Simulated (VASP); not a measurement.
A run of VASP 6.6.1 is set up as follows.

Contents of INCAR:

```
SYSTEM = Si3Ge2
ALGO = Normal ; EDIFF = 1E-6
ENCUT = 500 ; GGA = PE
GGA_COMPAT = .FALSE. ; ISIF = 2
ISMEAR = 0 ; LASPH = .TRUE.
LCHARG = .FALSE. ; LREAL = .FALSE.
LWAVE = .FALSE. ; NBANDS = 28
NELM = 120 ; PREC = Accurate
SIGMA = 0.2
```

KPOINTS

```
k-points
0
G
  5 5 3
  0 0 0
```

POSCAR

```
Si3Ge2
1.0
    3.7695646767      0.0000000000      0.0000000000
   -1.8847823384      3.2645387712      0.0000000000
    0.0000000000      0.0000000000      7.6250046897
Si Ge
3 2
Direct
    0.6666666667      0.3333333333      0.4318541932
    0.3333333333      0.6666666667      0.5681458068
    0.0000000000      0.0000000000      0.0000000000
    0.6666666667      0.3333333333      0.8216296996
    0.3333333333      0.6666666667      0.1783703004
```

Potentials or basis: VASP PAW PBE potentials, release 64 (Si, Ge_d).

Launch:

```console
$ cat potpaw_PBE.64/Si/POTCAR potpaw_PBE.64/Ge_d/POTCAR > POTCAR
$ mpirun -np 1 vasp_std > vasp.out
```

(1) Estimate the largest force.

(2) Predict the pressure.

(3) Predict the band gap on the k mesh.

## Answers

(1) 0.073 eV/Å.

(2) -0.4 GPa.

(3) zero (bands 20 and 21 overlap by 1.92 eV).

Caveat: the k points lie up to 0.38 Å⁻¹ apart, too coarse for converged energies and pressures of a metal.

Timing: the PBE single point behind this (5 atoms in its input) took 50 s on one MPI rank of Intel Xeon (Emerald Rapids). The host was shared with other jobs, which can slow a run.
